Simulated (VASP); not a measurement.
Crystal: MgO.

```
Mg O
1.0
     2.93802    0.00000    0.00000
    -1.46901    2.54440    0.00000
     0.00000    0.00000    2.67968
Mg O
1 1
Direct
  0.00000 0.00000 0.00000
  0.33333 0.66667 0.50000
```

Program: VASP 6.6.1. Alike in all runs: task single point; potentials or basis VASP PAW PBE potentials, release 64 (Mg, O); no spin polarisation; cell as given; k mesh 5 × 5 × 5; cutoff (eV) 520; smearing fermi-dirac 0.05 eV.

Question: Order these runs on this cell by their band gap on the k mesh, lowest first.
A. level PBE-based screened hybrid with 25 % exact exchange; share of exact exchange 0.25; screening parameter 0.3 1/Å
B. level HSE06; share of exact exchange 0.25; screening parameter 0.2079 1/Å
C. level B3LYP; share of exact exchange 0.2

Answer: A (4.33 eV), B (4.57 eV), C (5.16 eV).

Caveats: all runs use coarse meshes.

A k mesh can miss the band edges.

Time and hardware: 3 timed runs behind this (inputs of 2 atoms) took 2.4 to 2.6 min of wall time each, on one MPI rank of AMD EPYC 7R13 (Zen 3). The hosts were shared with other jobs.
